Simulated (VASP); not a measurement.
# FeNi3 (Pm-3m) in VASP: single point with PBE

Aim: the single point of FeNi3 with PBE.

All numbers are computed with VASP 6.6.1; they aren't measurements. Logs are shortened: lines on timing, memory, paths and dates and some standing lists are left out, and cuts for length are marked.

## (1) The cell of the first run

The structure is cubic, space group Pm-3m (No. 221). Conventional cell: a = 3.497 Å, b = 3.497 Å, c = 3.497 Å, α = 90.00°, β = 90.00°, γ = 90.00°. Fe (site symmetry m-3m) has 12 Ni at 2.47 Å within 3.3 Å. Within 3.3 Å of Ni (site symmetry 4/mmm) lie 4 Fe at 2.47 Å and 8 Ni at 2.47 Å.

## (2) Single point, PBE

Contents of POSCAR:

```
FeNi3
1.0
    3.4974250445      0.0000000000      0.0000000000
    0.0000000000      3.4974250445      0.0000000000
    0.0000000000      0.0000000000      3.4974250445
Fe Ni
1 3
Direct
    0.0000000000      0.0000000000      0.0000000000
    0.0000000000      0.5000000000      0.5000000000
    0.5000000000      0.0000000000      0.5000000000
    0.5000000000      0.5000000000      0.0000000000
```

Contents of INCAR.step1:

```
SYSTEM = FeNi3
ALGO = Normal ; EDIFF = 1E-6
ENCUT = 520 ; GGA = PE
ISIF = 2 ; ISMEAR = 0
LASPH = .TRUE. ; LCHARG = .TRUE.
LMAXMIX = 4 ; LREAL = .FALSE.
LWAVE = .FALSE. ; NBANDS = 27
NELM = 80 ; PREC = Accurate
SIGMA = 0.05
```

Contents of KPOINTS.step1:

```
k-points
0
G
  12 12 12
  0 0 0
```

Contents of INCAR.step2:

```
SYSTEM = FeNi3
ALGO = Normal ; EDIFF = 1E-6
ENCUT = 520 ; GGA = PE
ICHARG = 11 ; ISIF = 2
ISMEAR = -5 ; LASPH = .TRUE.
LCHARG = .FALSE. ; LMAXMIX = 4
LORBIT = 10 ; LREAL = .FALSE.
LWAVE = .FALSE. ; NBANDS = 27
NEDOS = 1001 ; NELM = 80
PREC = Accurate ; SIGMA = 0.05
```

Contents of KPOINTS.step2:

```
k-points
0
G
  18 18 18
  0 0 0
```

Potentials or basis: VASP PAW PBE potentials, release 64 (Fe, Ni).

Run with:

```
$ cat potpaw_PBE.64/Fe/POTCAR potpaw_PBE.64/Ni/POTCAR > POTCAR
$ cp INCAR.step1 INCAR
$ cp KPOINTS.step1 KPOINTS
$ mpirun -np 1 vasp_std > vasp.out
$ cp INCAR.step2 INCAR
$ cp KPOINTS.step2 KPOINTS
$ mpirun -np 1 vasp_std > vasp.out
```

OUTCAR:

```text
SYSTEM = FeNi3
   EDIFF = 1E-6
   ENCUT = 520
   GGA = PE
   ICHARG = 11
   ISIF = 2
   ISMEAR = -5
   LASPH = .TRUE.
   LORBIT = 10
   LREAL = .FALSE.
   NELM = 80
   PREC = Accurate

 ion  position               nearest neighbor table
   1  0.000  0.000  0.000-   2 2.47   3 2.47   4 2.47   2 2.47   3 2.47   2 2.47   4 2.47   2 2.47
                             3 2.47   4 2.47   3 2.47   4 2.47
   2  0.000  0.500  0.500-   1 2.47   3 2.47   4 2.47   1 2.47   4 2.47   1 2.47   3 2.47   1 2.47
                             3 2.47   4 2.47   4 2.47   3 2.47
   3  0.500  0.000  0.500-   1 2.47   2 2.47   4 2.47   1 2.47   4 2.47   2 2.47   4 2.47   4 2.47
                             1 2.47   2 2.47   1 2.47   2 2.47
   4  0.500  0.500  0.000-   1 2.47   2 2.47   3 2.47   2 2.47   3 2.47   1 2.47   3 2.47   3 2.47
                             1 2.47   2 2.47   2 2.47   1 2.47

  LATTYP: Found a simple cubic cell.
 ALAT       =     3.4974250445

  Lattice vectors:

 A1 = (   3.4974250445,   0.0000000000,   0.0000000000)
 A2 = (   0.0000000000,   3.4974250445,   0.0000000000)
 A3 = (   0.0000000000,   0.0000000000,   3.4974250445)

Analysis of symmetry for initial positions (statically):
=====================================================================
 Subroutine PRICEL returns:
 Original cell was already a primitive cell.

 Routine SETGRP: Setting up the symmetry group for a
 simple cubic supercell.

 Subroutine GETGRP returns: Found 48 space group operations
 (whereof 48 operations were pure point group operations)
 out of a pool of 48 trial point group operations.

The static configuration has the point symmetry O_h .

Analysis of symmetry for dynamics (positions and initial velocities):
=====================================================================
 Subroutine PRICEL returns:
 Original cell was already a primitive cell.

 Routine SETGRP: Setting up the symmetry group for a
 simple cubic supercell.

 Subroutine GETGRP returns: Found 48 space group operations
 (whereof 48 operations were pure point group operations)
 out of a pool of 48 trial point group operations.

The dynamic configuration has the point symmetry O_h .

 Subroutine INISYM returns: Found 48 space group operations
 (whereof 48 operations are pure point group operations),
 and found     1 'primitive' translations

----------------------------------------------------------------------------------------

                                     Primitive cell

  volume of cell :      42.7804

  direct lattice vectors                    reciprocal lattice vectors
     3.497425044  0.000000000  0.000000000     0.285924641  0.000000000  0.000000000
     0.000000000  3.497425044  0.000000000     0.000000000  0.285924641  0.000000000
     0.000000000  0.000000000  3.497425044     0.000000000  0.000000000  0.285924641

  length of vectors
     3.497425044  3.497425044  3.497425044     0.285924641  0.285924641  0.285924641

  position of ions in fractional coordinates (direct lattice)
     0.000000000  0.000000000  0.000000000
     0.000000000  0.500000000  0.500000000
     0.500000000  0.000000000  0.500000000
     0.500000000  0.500000000  0.000000000

  ion indices of the primitive-cell ions
   primitive index   ion index
                 1           1
                 2           2
                 3           3
                 4           4

----------------------------------------------------------------------------------------

 KPOINTS: k-points

Automatic generation of k-mesh.
 Grid dimensions read from file:
 generate k-points for:   18   18   18

 Generating k-lattice:

  Cartesian coordinates                     Fractional coordinates (reciprocal lattice)
     0.015884702  0.000000000  0.000000000     0.055555556  0.000000000  0.000000000
     0.000000000  0.015884702  0.000000000     0.000000000  0.055555556  0.000000000
     0.000000000  0.000000000  0.015884702     0.000000000  0.000000000  0.055555556

  Length of vectors
     0.015884702  0.015884702  0.015884702

  Shift w.r.t. Gamma in fractional coordinates (k-lattice)
     0.000000000  0.000000000  0.000000000

 TETIRR: Found   2900 inequivalent tetrahedra from    34992

 Subroutine IBZKPT returns following result:
 ===========================================

 Found    220 irreducible k-points:

 Following reciprocal coordinates:
            Coordinates               Weight
  0.000000  0.000000  0.000000      1.000000
  0.055556  0.000000  0.000000      6.000000
  0.111111  0.000000  0.000000      6.000000
  0.166667  0.000000  0.000000      6.000000
  0.222222  0.000000  0.000000      6.000000
  0.277778  0.000000  0.000000      6.000000
[... 16 lines left out ...]
  0.277778  0.111111  0.000000     24.000000
  0.333333  0.111111  0.000000     24.000000
 [... further k-points ...]
   k-points           NKPTS =    220   k-points in BZ     NKDIM =    220   number of bands    NBANDS=     27
   number of dos      NEDOS =   1001   number of ions     NIONS =      4
   total plane-waves  NPLWV =  21952
   dimension x,y,z NGX =    28 NGY =   28 NGZ =   28
   dimension x,y,z NGXF=    56 NGYF=   56 NGZF=   56
   ions per type =               1   3
   NGX,Y,Z   is equivalent  to a cutoff of  13.31, 13.31, 13.31 a.u.
   NGXF,Y,Z  is equivalent  to a cutoff of  26.62, 26.62, 26.62 a.u.
 SYSTEM =  FeNi3
   PREC   = accura    normal or accurate (medium, high low for compatibility)
   ISTART =      0    job   : 0-new  1-cont  2-samecut
   ICHARG =     11    charge: 1-file 2-atom 10-const
   ISPIN  =      1    spin polarized calculation?
   LNONCOLLINEAR =      F non collinear calculations
   LSORBIT =      F    spin-orbit coupling
   LASPH  =      T    aspherical Exc in radial PAW
   ENCUT  =  520.0 eV  38.22 Ry    6.18 a.u.   6.50  6.50  6.50*2*pi/ulx,y,z
   NELM   =     80;   NELMIN=  2; NELMDL=  0     # of ELM steps
   EDIFF  = 0.1E-05   stopping-criterion for ELM
   LREAL  =      F    real-space projection
   EDIFFG = 0.1E-04   stopping-criterion for IOM
   NSW    =      0    number of steps for IOM
   IBRION =     -1    ionic relax: 0-MD 1-quasi-New 2-CG
   NFREE  =      0    steps in history (QN), initial steepest desc. (CG)
   ISIF   =      2    stress and relaxation
   ISYM   =      2    0-nonsym 1-usesym 2-fastsym
   POTIM  = 0.5000    time-step for ionic-motion
   TEBEG  =    0.0;   TEEND  =   0.0 temperature during run
   PSTRESS=    0.0 pullay stress
   NELECT =      38.0000    total number of electrons
   NUPDOWN=      -1.0000    fix difference up-down
   EMIN   =  10.00;   EMAX   =-10.00  energy-range for DOS
   EFERMI =   0.00;   METHOD = LEGACY
   ISMEAR =    -5;   SIGMA  =   0.05  broadening in eV -4-tet -1-fermi 0-gaus
   EFERMI_NEDOS =   21; number of points for ismear=-14 and -15
   IALGO  =     38    algorithm
   IMIX   =      4    mixing-type and parameters
     AMIX     =   0.40;   BMIX     =  1.00
     AMIX_MAG =   1.60;   BMIX_MAG =  1.00
  volume/ion in A,a.u.               =      10.70        72.17
  Fermi-wavevector in a.u.,A,eV,Ry     =   1.573696  2.973855 33.695105  2.476520
  Thomas-Fermi vector in A             =   2.674942
   LORBIT       =     10    0 simple, 1 ext, 2 COOP (PROOUT), +10 PAW based schemes
   GGA     = PE    functional components
   LHFCALC =     F    Hartree Fock is set to
   AEXX    =    0.0000 exact exchange contribution
   IVDW    =     0    specifies the selected vdW correction
   LEPSILON=     F    determine dielectric tensor
   LRPA    =     F    only Hartree local field effects (RPA)
 non-spin polarized calculation
 Fermi weights with tetrahedron method with Bloechl corrections
  energy-cutoff  :      520.00
  volume of cell :       42.78
 maximum number of plane-waves:      1189
 NGX is ok and might be reduce to    28

 number of electron      37.9999985 magnetization

 Free energy of the ion-electron system (eV)
  ---------------------------------------------------
  ext. energy  EPLUGINS =         0.00000000
  ---------------------------------------------------
  free energy    TOTEN  =       -23.95212858 eV

  energy without entropy =      -23.95212858  energy(sigma->0) =      -23.95212858

 E-fermi :   8.7730     XC(G=0): -13.3969

 val. band max:        8.8002089454   @ k =   0.3889   0.3333   0.1667
 cond. band min:       8.7416629778   @ k =   0.5000   0.5000   0.2222
 fundamental gap:     -0.0585459676
 Fermi energy:         8.7729802812

 k-point     1 :       0.0000    0.0000    0.0000
  band No.  band energies     occupation
      1      -0.2226      2.00000
      2       4.1584      2.00000
      3       4.1584      2.00000
      4       4.2729      2.00000
      5       4.8224      2.00000
      6       4.8224      2.00000
[... 19 lines left out ...]
     26      18.6422      0.00000
     27      18.9475      0.00000

 k-point     2 :       0.0556    0.0000    0.0000
  band No.  band energies     occupation
      1      -0.1813      2.00000
      2       4.1682      2.00000
      3       4.1819      2.00000
      4       4.2890      2.00000
      5       4.8361      2.00000
      6       4.8372      2.00000
[... 19 lines left out ...]
     26      18.7676      0.00000
     27      19.1017      0.00000

 k-point     3 :       0.1111    0.0000    0.0000
  band No.  band energies     occupation
      1      -0.0579      2.00000
      2       4.1882      2.00000
      3       4.2509      2.00000
      4       4.3418      2.00000
      5       4.8767      2.00000
      6       4.8814      2.00000
[... 19 lines left out ...]
     26      18.8405      0.00000
     27      19.7866      0.00000

 k-point     4 :       0.1667    0.0000    0.0000
  band No.  band energies     occupation
      1       0.1458      2.00000
      2       4.1990      2.00000
      3       4.3616      2.00000
      4       4.4358      2.00000
      5       4.9433      2.00000
      6       4.9553      2.00000
[... 19 lines left out ...]
     26      18.8750      0.00000
     27      20.8356      0.00000

 k-point     5 :       0.2222    0.0000    0.0000
  band No.  band energies     occupation
      1       0.4267      2.00000
      2       4.1794      2.00000
      3       4.5070      2.00000
      4       4.5648      2.00000
      5       5.0343      2.00000
      6       5.0590      2.00000
[... 19 lines left out ...]
     26      18.9119      0.00000
     27      21.4405      0.00000

 k-point     6 :       0.2778    0.0000    0.0000
  band No.  band energies     occupation
      1       0.7802      2.00000
      2       4.1005      2.00000
      3       4.6758      2.00000
      4       4.7154      2.00000
      5       5.1474      2.00000
      6       5.1928      2.00000
[... 444 lines left out ...]
      1       0.3065      2.00000
      2       4.2933      2.00000
      3       4.4028      2.00000
      4       4.4975      2.00000
      5       4.9966      2.00000
      6       5.0054      2.00000
[... 19 lines left out ...]
     26      19.8707      0.00000
     27      20.5882      0.00000

 k-point    22 :       0.2222    0.1111    0.0000
  band No.  band energies     occupation
      1       0.5844      2.00000
      2       4.2803      2.00000
      3       4.5484      2.00000
      4       4.6255      2.00000
      5       5.0843      2.00000
      6       5.1012      2.00000
[... 19 lines left out ...]
     26      19.7667      0.00000
     27      20.0309      0.00000

 k-point    23 :       0.2778    0.1111    0.0000
  band No.  band energies     occupation
      1       0.9339      2.00000
      2       4.2074      2.00000
      3       4.7197      2.00000
      4       4.7768      2.00000
      5       5.1932      2.00000
      6       5.2228      2.00000
[... 19 lines left out ...]
     26      19.3671      0.00000
     27      20.1155      0.00000

 k-point    24 :       0.3333    0.1111    0.0000
  band No.  band energies     occupation
      1       1.3475      2.00000
      2       4.0373      2.00000
      3       4.8994      2.00000
      4       4.9364      2.00000
      5       5.3202      2.00000
      6       5.3680      2.00000
[... 19 lines left out ...]
     26      19.3353      0.00000
     27      19.8623      0.00000

 [... further k-points ...]

------------------------ aborting loop because EDIFF is reached ----------------------------------------

  FORCE on cell =-STRESS in cart. coord.  units (eV):
  Direction    XX          YY          ZZ          XY          YZ          ZX
  --------------------------------------------------------------------------------------
  -------------------------------------------------------------------------------------
  Total        0.4601660      0.4601660      0.4601660      0.0000000      0.0000000     -0.0000000
  in kB       17.2337517     17.2337517     17.2337517      0.0000000      0.0000000     -0.0000000
  external PRESSURE =      17.2337517 kB  Pullay stress =       0.0000000 kB

 VOLUME and BASIS-vectors are now :
 -----------------------------------------------------------------------------
  energy-cutoff  :      520.00
  volume of cell :       42.78
      direct lattice vectors                 reciprocal lattice vectors
     3.497425044  0.000000000  0.000000000     0.285924641  0.000000000  0.000000000
     0.000000000  3.497425044  0.000000000     0.000000000  0.285924641  0.000000000
     0.000000000  0.000000000  3.497425044     0.000000000  0.000000000  0.285924641

 POSITION                                       TOTAL-FORCE (eV/Angst)
 -----------------------------------------------------------------------------------
      0.00000      0.00000      0.00000         0.000000      0.000000      0.000000
      0.00000      1.74871      1.74871         0.000000      0.000000      0.000000
      1.74871      0.00000      1.74871         0.000000      0.000000      0.000000
      1.74871      1.74871      0.00000         0.000000      0.000000      0.000000
 -----------------------------------------------------------------------------------
    total drift:                                0.000000      0.000000      0.000000

  FREE ENERGIE OF THE ION-ELECTRON SYSTEM (eV)
  ---------------------------------------------------
  free  energy   TOTEN  =       -23.9521285827 eV

  energy  without entropy=      -23.9521285827  energy(sigma->0) =      -23.95212858

 total charge

# of ion       s       p       d       tot
------------------------------------------
    1        0.472   0.500   6.280   7.252
    2        0.516   0.540   8.329   9.385
    3        0.516   0.540   8.329   9.385
    4        0.516   0.540   8.329   9.385
--------------------------------------------------
tot          2.021   2.119  31.266  35.406
```

Run time: 6.1 min. Hardware: 1 thread of Intel Xeon 8259CL, shared host; peak memory 0.33 GiB.

Results:

* Valence electrons inside the program's atomic spheres: Fe 7.25; Ni 9.38

Levels at points of the mesh, in eV from the Fermi level:
| k point | band 17 | band 18 | band 19 | band 20 | band 21 | band 22 |
| --- | --- | --- | --- | --- | --- | --- |
| (0.00, 0.00, 0.00) | 0.34 | 0.34 | 0.68 | 0.68 | 0.68 | 2.62 |
| (0.50, 0.00, 0.00) | -0.68 | -0.62 | -0.31 | -0.05 | -0.02 | 0.67 |
| (0.50, 0.50, 0.00) | -0.99 | -0.53 | -0.41 | -0.41 | 1.32 | 1.32 |
| (0.50, 0.50, 0.50) | -0.16 | -0.16 | -0.16 | 0.32 | 0.32 | 0.32 |

Caveat: the run has no spin polarisation; tetrahedron occupations give inexact forces and stress in metals. Spin polarisation is off, so any magnetic state and its effect on volume and gap are missing.
